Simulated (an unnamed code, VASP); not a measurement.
# One calculation of BaS, two programs

Contents of INCAR:

```
SYSTEM = BaS
PREC = Accurate
ENCUT = 600
EDIFF = 1E-6
ISMEAR = -1
SIGMA = 0.08
LREAL = .False.
LASPH = .True.
NELM = 60
ALGO = Normal
ISIF = 3
LWAVE = .False.
LCHARG = .False.
GGA = CA
IBRION = 2
NSW = 100
EDIFFG = -0.005
```

Contents of KPOINTS:

```
regular mesh
0
Gamma
  9 9 9
  0 0 0
```

The input POSCAR:

```
BaS
1.0
    0.0000000000      3.2195088072      3.2195088072
    3.2195088072      0.0000000000      3.2195088072
    3.2195088072      3.2195088072      0.0000000000
Ba S
1 1
Direct
    0.0000000000      0.0000000000      0.0000000000
    0.2500000000      0.2500000000      0.2500000000
```

Input for the unnamed code:

```yaml
crystal:
  lattice:
    - [0.0, 3.2195088072, 3.2195088072]
    - [3.2195088072, 0.0, 3.2195088072]
    - [3.2195088072, 3.2195088072, 0.0]
  atoms:
    - { symbol: Ba, position: [0.0, 0.0, 0.0] }
    - { symbol: S, position: [0.25, 0.25, 0.25] }
kpoints:
  mp_grid: { grid: [9, 9, 9] }
scf:
  occupations: { method: fermi_dirac, width: 0.08 }
  mixing: { preconditioner: local_kerker }
hamiltonian:
  xc: lda
  pseudopotentials: { kind: paw }
output:
  forces: true
  stress: true
relax:
  f_tol: 0.005
  max_steps: 80
  cell: {}
```

Alike in both runs: task relaxation of cell and atoms; functional LDA; k mesh 9 × 9 × 9; occupations fermi-dirac, width 0.08 eV; no spin polarisation.

|  | VASP | unnamed code |
| --- | --- | --- |
| version | VASP 6.6.1 | unnamed code |
| potentials or method | VASP PAW LDA potentials, release 64 (Ba_sv, S) | PAW with the unnamed code's default frozen-core files, scalar-relativistic |
| plane-wave cutoff (eV) | 600 | 420 |
| valence electrons in the cell | 16 | 16 |

VASP gave:

* relaxed volume (Å³/atom): 41.17
* relaxed cell length with the largest relative difference (Å): 4.883

Question: Which values does the unnamed code return?

Answer: Relaxed volume (Å³/atom): 40.46; relaxed cell length with the largest relative difference (Å): 4.855.

LDA's correlation is that of Perdew and Zunger in VASP and of Perdew and Wang (1992) in the unnamed code.

Neither program's run includes spin-orbit coupling. Noted on VASP's run: the volume moved by over 15 %.

Run times:

- unnamed code: 8.2 s of wall time on 1 thread (processor not recorded), started by `dft run input.yaml --threads 1 --pin off --max-ram 2048MiB --backend cpu --events-out ev --progress --plain --runs-dir out`.

Each run was timed once on a host shared with other jobs, which can slow it. The unnamed code's time covers its whole relaxation, of 7 steps. The unnamed code was a development build. These times show the scale of the cost.
